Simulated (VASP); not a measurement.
A run of VASP 6.6.1:

INCAR

```
PREC     = Accurate       # precision mode
ENCUT    = 520            # plane-wave cutoff, eV
EDIFF    = 1E-6           # SCF threshold, eV
ISMEAR   = 0              # smearing method
SIGMA    = 0.2            # smearing width, eV
LREAL    = False          # projectors in reciprocal space
LASPH    = True           # aspherical terms in the spheres
NELM     = 100            # most SCF steps
ALGO     = Normal         # electronic algorithm
ISIF     = 2              # what is computed and relaxed
LWAVE    = False          # write WAVECAR
LCHARG   = False          # write CHGCAR
GGA      = PE             # functional
NBANDS   = 25             # bands
```

The input KPOINTS:

```
Automatic mesh
0
Gamma
  6 6 4
```

POSCAR

```
TiH3
1.0
    3.1687439589      0.0014264807      0.0000150619
   -1.5831046193      2.7407386597     -0.0001291430
    0.0000878844     -0.0002220699      5.5825844256
Ti H
2 6
Direct
    0.3334647155      0.6666522338      0.2496189878
    0.6660755618      0.3330106694      0.7503577091
    0.3333570433      0.6666992097      0.5937834309
    0.3336155610      0.6669379881      0.9060979670
    0.6666892895      0.3333161055      0.4060826426
    0.6668557551      0.3334115472      0.0937664920
   -0.0000498379     -0.0001652504      0.2515506202
   -0.0000080880      0.0001374967      0.7487421504
```

Potentials or basis: VASP PAW PBE potentials, release 64 (Ti_sv, H).

Launch:

```console
$ cat potpaw_PBE.64/Ti_sv/POTCAR potpaw_PBE.64/H/POTCAR > POTCAR
$ mpirun -np 1 vasp_std > vasp.out
```

Hardware: 1 thread of AMD EPYC 9R45 96-Core Processor (Zen 5), with other jobs on the host.

Task: How long does it take, and how much memory?

Result: Wall time 44 s on 1 thread of AMD EPYC 9R45 96-Core Processor (Zen 5) (shared host), peak memory 0.18 GiB. Counts: scf iterations 14, k points 76.
